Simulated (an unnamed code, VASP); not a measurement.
## One calculation of Cu5Mo, two programs

```
Cu Mo
1.0
     0.00000    3.37463    3.37463
     3.37463    0.00000    3.37463
     3.37463    3.37463    0.00000
Cu Mo
5 1
Cartesian
  4.2177 2.5316 4.2177
  2.5316 2.5316 2.5316
  5.0619 5.0619 5.0619
  2.5316 4.2177 4.2177
  4.2177 4.2177 2.5316
  0.0000 0.0000 0.0000
```

Change from the starting cell: species swapped into the LuCu5 type (F-43m, No. 216).

Alike in both runs: functional PBE; k mesh 4 × 4 × 4; occupations gaussian, width 0.2 eV; no spin polarisation.

The unnamed code relaxed the structure, and its values are those at the end. VASP's run is a single point on that final structure, the one shown.

```csv
,VASP,unnamed code
version,VASP 6.6.1,unnamed code
potentials or method,"VASP PAW PBE potentials, release 64 (Cu, Mo_sv), cutoff 600 eV","scalar-relativistic, plane waves, PAW"
valence electrons in the cell,69,109
```

The unnamed code gave:

```
gap on the k mesh at the Fermi level (eV) : none
pressure (GPa)                            : 0.1
```

Question: Which values does VASP return?

Answer: gap on the k mesh at the Fermi level (eV): none; pressure (GPa): 0.6.

A gap of «none» marks a metal or a gap that the smearing closes. The functional is the same, so the differences come from potentials, cutoffs and numerics. VASP's potentials hold 69 valence electrons a cell and the unnamed code's 109, so a difference there can come from the potentials and not from the codes.

The k mesh is coarse, so the values compare programs but aren't converged.

Run times:

|  | unnamed code | VASP |
| --- | --- | --- |
| wall time | 11 s | not given |
| run on | 1 thread | 1 core |
| processor | Intel Xeon Platinum 8488C (Sapphire Rapids) | Intel Xeon 6975P-C (Granite Rapids) |
| launch command | `dft run input.yaml --threads 1 --pin off --max-ram 2560MiB --backend cpu --events-out ev --progress --plain --runs-dir out` | `mpirun -np 1 vasp_std > vasp.out` |

Each run was timed once on a host shared with other jobs, which can slow it. The unnamed code's time covers its whole relaxation, of 4 steps. The unnamed code was a development build. These times show the scale of the cost.
